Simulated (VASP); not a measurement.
# HgTe (P1) in VASP: notebook

Runs on HgTe. Level: PBEsol. Tasks: single point.

Program: VASP 6.6.1. These are calculated values, not measurements. Logs are shortened: lines on timing, memory, paths and dates and some standing lists are left out, and cuts for length are marked.

### 1 The cell of the first run

The typed cell holds 6 atoms: a = 4.715 Å, b = 4.715 Å, c = 10.556 Å, α = 90.00°, β = 90.00°, γ = 120.00°.

### 2 Single point, PBEsol

Contents of INCAR:

```
ALGO     = Normal         # electronic algorithm
EDIFF    = 1E-6           # SCF threshold, eV
ENCUT    = 400            # plane-wave cutoff, eV
GGA      = PS             # functional
GGA_COMPAT= False        
ISIF     = 2              # what is computed and relaxed
ISMEAR   = -1             # smearing method
LASPH    = True           # aspherical terms in the spheres
LCHARG   = False          # write CHGCAR
LREAL    = False          # projectors in reciprocal space
LWAVE    = False          # write WAVECAR
NBANDS   = 36             # bands
NELM     = 120            # most SCF steps
PREC     = Accurate       # precision mode
SIGMA    = 0.1            # smearing width, eV
```

Contents of KPOINTS:

```
k-points
0
Gamma
  2 2 1
```

Contents of POSCAR:

```
HgTe
1.0
    4.7146810000      0.0000000000      0.0000000000
   -2.3573400000      4.0830340000      0.0000000000
    0.0000000000      0.0000000000     10.5558260000
Hg Te
3 3
Direct
    0.3218747179      0.3144945646      0.0050278396
    0.0023716553      0.6868201440      0.6624466906
    0.6870134363     -0.0024912847      0.3325929207
    0.5052257780      0.4859648487      0.4923083234
   -0.0281162064      0.4862883826      0.1615391349
    0.4958102416      0.0116097490      0.8498646150
```

Potentials or basis: VASP PAW PBE potentials, release 64 (Hg, Te).

Started as:

```sh
> cat potpaw_PBE.64/Hg/POTCAR potpaw_PBE.64/Te/POTCAR > POTCAR
> mpirun -np 1 vasp_std > vasp.out
```

OUTCAR:

```text
EDIFF = 1E-6
   ENCUT = 400
   GGA = PS
   ISIF = 2
   ISMEAR = -1
   LASPH = True
   LREAL = False
   NELM = 120
   PREC = Accurate

 ion  position               nearest neighbor table
   1  0.322  0.314  0.005-   6 2.56   5 2.73   5 3.21   6 3.39   5 3.78
   2  0.002  0.687  0.662-   4 2.72   6 2.85   4 3.46   6 3.49   4 3.76
   3  0.687  0.998  0.333-   5 2.70   4 2.71   4 3.29   5 3.51   5 3.76   4 3.76
   4  0.505  0.486  0.492-   3 2.71   2 2.72   3 3.29   2 3.46   2 3.76   3 3.76
   5  0.972  0.486  0.162-   3 2.70   1 2.73   1 3.21   3 3.51   3 3.76   1 3.78
   6  0.496  0.012  0.850-   1 2.56   2 2.85   1 3.39   2 3.49

  LATTYP: Found a hexagonal cell.
 ALAT       =     4.7146810000
 C/A-ratio  =     2.2389268754

  Lattice vectors:

 A1 = (   4.7146810000,   0.0000000000,   0.0000000000)
 A2 = (  -2.3573400000,   4.0830340000,   0.0000000000)
 A3 = (   0.0000000000,   0.0000000000,  10.5558260000)

Analysis of symmetry for initial positions (statically):
=====================================================================
 Subroutine PRICEL returns:
 Original cell was already a primitive cell.

 Routine SETGRP: Setting up the symmetry group for a
 hexagonal supercell.

 Subroutine GETGRP returns: Found  1 space group operations
 (whereof  1 operations were pure point group operations)
 out of a pool of 24 trial point group operations.

The static configuration has the point symmetry C_1 .

Analysis of symmetry for dynamics (positions and initial velocities):
=====================================================================
 Subroutine PRICEL returns:
 Original cell was already a primitive cell.

 Routine SETGRP: Setting up the symmetry group for a
 hexagonal supercell.

 Subroutine GETGRP returns: Found  1 space group operations
 (whereof  1 operations were pure point group operations)
 out of a pool of 24 trial point group operations.

The dynamic configuration has the point symmetry C_1 .

 Subroutine INISYM returns: Found  1 space group operations
 (whereof  1 operations are pure point group operations),
 and found     1 'primitive' translations

----------------------------------------------------------------------------------------

                                     Primitive cell

  volume of cell :     203.2018

  direct lattice vectors                    reciprocal lattice vectors
     4.714681000  0.000000000  0.000000000     0.212103428  0.122457931  0.000000000
    -2.357340000  4.083034000  0.000000000     0.000000000  0.244915913  0.000000000
     0.000000000  0.000000000 10.555826000     0.000000000  0.000000000  0.094734415

  length of vectors
     4.714681000  4.714681169 10.555826000     0.244915922  0.244915913  0.094734415

  position of ions in fractional coordinates (direct lattice)
     0.321874718  0.314494565  0.005027840
     0.002371655  0.686820144  0.662446691
     0.687013436  0.997508715  0.332592921
     0.505225778  0.485964849  0.492308323
     0.971883794  0.486288383  0.161539135
     0.495810242  0.011609749  0.849864615

  ion indices of the primitive-cell ions
   primitive index   ion index
                 1           1
                 2           2
                 3           3
                 4           4
                 5           5
                 6           6

----------------------------------------------------------------------------------------

 KPOINTS: k-points

Automatic generation of k-mesh.
 Grid dimensions read from file:
 generate k-points for:    2    2    1

 Generating k-lattice:

  Cartesian coordinates                     Fractional coordinates (reciprocal lattice)
     0.106051714  0.061228965  0.000000000     0.500000000  0.000000000  0.000000000
     0.000000000  0.122457957  0.000000000     0.000000000  0.500000000  0.000000000
     0.000000000  0.000000000  0.094734415     0.000000000  0.000000000  1.000000000

  Length of vectors
     0.122457961  0.122457957  0.094734415

  Shift w.r.t. Gamma in fractional coordinates (k-lattice)
     0.000000000  0.000000000  0.000000000

 Subroutine IBZKPT returns following result:
 ===========================================

 Found      4 irreducible k-points:

 Following reciprocal coordinates:
            Coordinates               Weight
  0.000000  0.000000  0.000000      1.000000
  0.500000 -0.000000  0.000000      1.000000
  0.000000  0.500000  0.000000      1.000000
  0.500000  0.500000  0.000000      1.000000
   k-points           NKPTS =      4   k-points in BZ     NKDIM =      4   number of bands    NBANDS=     36
   number of dos      NEDOS =    301   number of ions     NIONS =      6
   total plane-waves  NPLWV =  71680
   dimension x,y,z NGX =    32 NGY =   32 NGZ =   70
   dimension x,y,z NGXF=    64 NGYF=   64 NGZF=  140
   ions per type =               3   3
   NGX,Y,Z   is equivalent  to a cutoff of  11.28, 11.28, 11.02 a.u.
   NGXF,Y,Z  is equivalent  to a cutoff of  22.57, 22.57, 22.05 a.u.
 SYSTEM =  unknown system
   PREC   = accura    normal or accurate (medium, high low for compatibility)
   ISTART =      0    job   : 0-new  1-cont  2-samecut
   ICHARG =      2    charge: 1-file 2-atom 10-const
   ISPIN  =      1    spin polarized calculation?
   LNONCOLLINEAR =      F non collinear calculations
   LSORBIT =      F    spin-orbit coupling
   LASPH  =      T    aspherical Exc in radial PAW
   ENCUT  =  400.0 eV  29.40 Ry    5.42 a.u.   7.69  7.69 17.21*2*pi/ulx,y,z
   NELM   =    120;   NELMIN=  2; NELMDL= -5     # of ELM steps
   EDIFF  = 0.1E-05   stopping-criterion for ELM
   LREAL  =      F    real-space projection
   EDIFFG = 0.1E-04   stopping-criterion for IOM
   NSW    =      0    number of steps for IOM
   IBRION =     -1    ionic relax: 0-MD 1-quasi-New 2-CG
   NFREE  =      0    steps in history (QN), initial steepest desc. (CG)
   ISIF   =      2    stress and relaxation
   ISYM   =      2    0-nonsym 1-usesym 2-fastsym
   POTIM  = 0.5000    time-step for ionic-motion
   TEBEG  =    0.0;   TEEND  =   0.0 temperature during run
   PSTRESS=    0.0 pullay stress
   NELECT =      54.0000    total number of electrons
   NUPDOWN=      -1.0000    fix difference up-down
   EMIN   =  10.00;   EMAX   =-10.00  energy-range for DOS
   EFERMI =   0.00;   METHOD = LEGACY
   ISMEAR =    -1;   SIGMA  =   0.10  broadening in eV -4-tet -1-fermi 0-gaus
   EFERMI_NEDOS =   21; number of points for ismear=-14 and -15
   IALGO  =     38    algorithm
   IMIX   =      4    mixing-type and parameters
     AMIX     =   0.40;   BMIX     =  1.00
     AMIX_MAG =   1.60;   BMIX_MAG =  1.00
  volume/ion in A,a.u.               =      33.87       228.55
  Fermi-wavevector in a.u.,A,eV,Ry     =   1.052520  1.988974 15.072503  1.107798
  Thomas-Fermi vector in A             =   2.187606
   LORBIT       =      0    0 simple, 1 ext, 2 COOP (PROOUT), +10 PAW based schemes
   GGA     = PS    functional components
   LHFCALC =     F    Hartree Fock is set to
   AEXX    =    0.0000 exact exchange contribution
   IVDW    =     0    specifies the selected vdW correction
   LEPSILON=     F    determine dielectric tensor
   LRPA    =     F    only Hartree local field effects (RPA)
 non-spin polarized calculation
  energy-cutoff  :      400.00
  volume of cell :      203.20
 maximum number of plane-waves:      3713
 NGX is ok and might be reduce to    32
   NGX = 15   NGY = 15   NGZ = 35

 number of electron      54.0000002 magnetization

 Free energy of the ion-electron system (eV)
  ---------------------------------------------------
  ext. energy  EPLUGINS =         0.00000000
  ---------------------------------------------------
  free energy    TOTEN  =       -11.43476370 eV

  energy without entropy =      -11.39827711  energy(sigma->0) =      -11.41652040

 E-fermi :   3.0560     XC(G=0):  -9.0493

 val. band max:        2.7448054656   @ k =   0.0000   0.0000   0.0000
 cond. band min:       3.3631865850   @ k =   0.5000  -0.0000   0.0000
 fundamental gap:      0.6183811195
 Fermi energy:         3.0560223574

 k-point     1 :       0.0000    0.0000    0.0000
  band No.  band energies     occupation
      1      -8.9838      2.00000
      2      -8.2415      2.00000
      3      -7.9951      2.00000
      4      -4.5776      2.00000
      5      -4.4648      2.00000
      6      -4.2617      2.00000
[... 28 lines left out ...]
     35       7.3914      0.00000
     36       8.0209      0.00000

 k-point     2 :       0.5000   -0.0000    0.0000
  band No.  band energies     occupation
      1      -8.4303      2.00000
      2      -8.1549      2.00000
      3      -7.8958      2.00000
      4      -4.5208      2.00000
      5      -4.4203      2.00000
      6      -4.2910      2.00000
[... 28 lines left out ...]
     35       8.3564      0.00000
     36       8.9398      0.00000

 k-point     3 :       0.0000    0.5000    0.0000
  band No.  band energies     occupation
      1      -8.4342      2.00000
      2      -8.1215      2.00000
      3      -7.9150      2.00000
      4      -4.5412      2.00000
      5      -4.4027      2.00000
      6      -4.2461      2.00000
[... 28 lines left out ...]
     35       8.4676      0.00000
     36       8.8488      0.00000

 k-point     4 :       0.5000    0.5000    0.0000
  band No.  band energies     occupation
      1      -8.3506      2.00000
      2      -8.1472      2.00000
      3      -7.9617      2.00000
      4      -4.4778      2.00000
      5      -4.3913      2.00000
      6      -4.1792      2.00000
[... 28 lines left out ...]
     35       8.4704      0.00000
     36       8.9121      0.00000

------------------------ aborting loop because EDIFF is reached ----------------------------------------

  FORCE on cell =-STRESS in cart. coord.  units (eV):
  Direction    XX          YY          ZZ          XY          YZ          ZX
  --------------------------------------------------------------------------------------
  -------------------------------------------------------------------------------------
  Total        2.4130655      2.2655882     -1.4147005     -1.1722691      0.3542703     -1.7163449
  in kB       19.0262045     17.8633962    -11.1544344     -9.2429451      2.7933011    -13.5327986
  external PRESSURE =       8.5783888 kB  Pullay stress =       0.0000000 kB

 VOLUME and BASIS-vectors are now :
 -----------------------------------------------------------------------------
  energy-cutoff  :      400.00
  volume of cell :      203.20
      direct lattice vectors                 reciprocal lattice vectors
     4.714681000  0.000000000  0.000000000     0.212103428  0.122457931  0.000000000
    -2.357340000  4.083034000  0.000000000     0.000000000  0.244915913  0.000000000
     0.000000000  0.000000000 10.555826000     0.000000000  0.000000000  0.094734415

 POSITION                                       TOTAL-FORCE (eV/Angst)
 -----------------------------------------------------------------------------------
      0.77617      1.28409      0.05307        -0.911134      0.463214      0.700262
     -1.60789      2.80431      6.99267         0.333873      0.211828      0.449557
      0.88758      4.07286      3.51079         0.009675     -0.034246     -0.037298
      1.23639      1.98421      5.19672        -0.189393     -0.037989      0.099681
      3.43578      1.98553      1.70518         0.181612      0.160329      0.034765
      2.31022      0.04740      8.97102         0.575365     -0.763137     -1.246966
 -----------------------------------------------------------------------------------
    total drift:                               -0.000093      0.000276      0.000516

  FREE ENERGIE OF THE ION-ELECTRON SYSTEM (eV)
  ---------------------------------------------------
  free  energy   TOTEN  =       -11.4347636969 eV

  energy  without entropy=      -11.3982771105  energy(sigma->0) =      -11.41652040
```

Wall time 26 s (1 thread of Intel Xeon 6975P-C, shared host); peak memory 0.24 GiB.

Results:

```
Free energy            : -11.4348 eV
Pressure               : 0.9 GPa
Largest force          : 1.571 eV/Å
Band gap on the k mesh : 0.62 eV, indirect (least direct gap 0.64 eV)
```

Forces in eV/Å, atoms in the order of the input:
```
Hg  -0.911  0.463  0.700
Hg   0.334  0.212  0.450
Hg   0.010 -0.034 -0.037
Te  -0.189 -0.038  0.100
Te   0.182  0.160  0.035
Te   0.575 -0.763 -1.247
```

Levels at points of the mesh, in eV from the valence-band top:
| k point | band 24 | band 25 | band 26 | band 27 | band 28 | band 29 | band 30 | band 31 |
| --- | --- | --- | --- | --- | --- | --- | --- | --- |
| (0.00, 0.00, 0.00) | -0.98 | -0.14 | -0.04 | 0.00 | 0.64 | 2.11 | 2.38 | 2.87 |
| (0.50, 0.00, 0.00) | -1.80 | -1.11 | -0.85 | -0.77 | 0.62 | 1.67 | 2.08 | 2.38 |
| (0.00, 0.50, 0.00) | -1.72 | -1.20 | -0.88 | -0.78 | 0.88 | 1.57 | 2.00 | 2.48 |
| (0.50, 0.50, 0.00) | -1.80 | -1.21 | -1.00 | -0.78 | 1.20 | 1.63 | 1.91 | 2.54 |

Caveat: the k points lie up to 0.77 Å⁻¹ apart; the PAW data sets were made with another functional, which shifts forces and pressure a little; spin-orbit coupling is left out, which moves the levels of the heavy elements. A k mesh can miss the band edges.

### 3 Single point, PBEsol

This run uses another cell than the first one, of 34.60 Å³/atom, 1.022 times its volume.

Contents of INCAR:

```
PREC     = Accurate       # precision mode
ENCUT    = 400            # plane-wave cutoff, eV
EDIFF    = 1E-6           # SCF threshold, eV
ISMEAR   = -1             # smearing method
SIGMA    = 0.1            # smearing width, eV
LREAL    = False          # projectors in reciprocal space
LASPH    = True           # aspherical terms in the spheres
NELM     = 120            # most SCF steps
ALGO     = Normal         # electronic algorithm
ISIF     = 2              # what is computed and relaxed
LWAVE    = False          # write WAVECAR
LCHARG   = False          # write CHGCAR
GGA      = PS             # functional
NBANDS   = 36             # bands
GGA_COMPAT= False
```

Contents of KPOINTS:

```
regular mesh
0
Gamma
  2 2 1
```

Contents of POSCAR:

```
HgTe
1.0
    4.7484610000      0.0000000000      0.0000000000
   -2.3742310000      4.1122890000      0.0000000000
    0.0000000000      0.0000000000     10.6314580000
Hg Te
3 3
Direct
    0.3207666850      0.3129434726      0.0062033825
    0.0054530868      0.6854024608      0.6668317742
    0.6894140790      0.0030333471      0.3326136453
    0.5003024936      0.4831260643      0.4906277201
   -0.0400957127      0.4741055407      0.1613210530
    0.5029999457      0.0038153933      0.8525670703
```

Potentials or basis: VASP PAW PBE potentials, release 64 (Hg, Te).

Started as:

```sh
> cat potpaw_PBE.64/Hg/POTCAR potpaw_PBE.64/Te/POTCAR > POTCAR
> mpirun -np 1 vasp_std > vasp.out
```

It took 28 s on 1 thread of Intel Xeon 6975P-C, shared host; peak memory 0.24 GiB.

It converged, with:

```
Free energy            : -11.4516 eV
Pressure               : -0.2 GPa
Largest force          : 1.088 eV/Å
Band gap on the k mesh : 0.55 eV, indirect (least direct gap 0.59 eV)
```

Forces on the atoms (eV/Å):
```
Hg  -0.674  0.257  0.425
Hg   0.139  0.081  0.173
Hg   0.039 -0.345  0.249
Te   0.055  0.244  0.225
Te   0.266  0.305 -0.145
Te   0.176 -0.542 -0.927
```

Stress tensor (GPa, compression positive):
```
 0.58 -0.67 -1.28
-0.67  0.95 -0.18
-1.28 -0.18 -2.20
```

Levels at points of the mesh, in eV from the valence-band top:
| k point | band 24 | band 25 | band 26 | band 27 | band 28 | band 29 | band 30 | band 31 |
| --- | --- | --- | --- | --- | --- | --- | --- | --- |
| (0.00, 0.00, 0.00) | -0.94 | -0.16 | -0.03 | 0.00 | 0.60 | 2.02 | 2.34 | 2.84 |
| (0.50, 0.00, 0.00) | -1.73 | -1.09 | -0.83 | -0.70 | 0.55 | 1.64 | 2.05 | 2.41 |
| (0.00, 0.50, 0.00) | -1.70 | -1.21 | -0.85 | -0.73 | 0.96 | 1.47 | 1.84 | 2.60 |
| (0.50, 0.50, 0.00) | -1.73 | -1.15 | -0.98 | -0.78 | 1.15 | 1.63 | 1.92 | 2.59 |

Caveat: the k points lie up to 0.76 Å⁻¹ apart; the PAW data sets were made with another functional, which shifts forces and pressure a little; spin-orbit coupling is left out, which moves the levels of the heavy elements. A k mesh can miss the band edges.
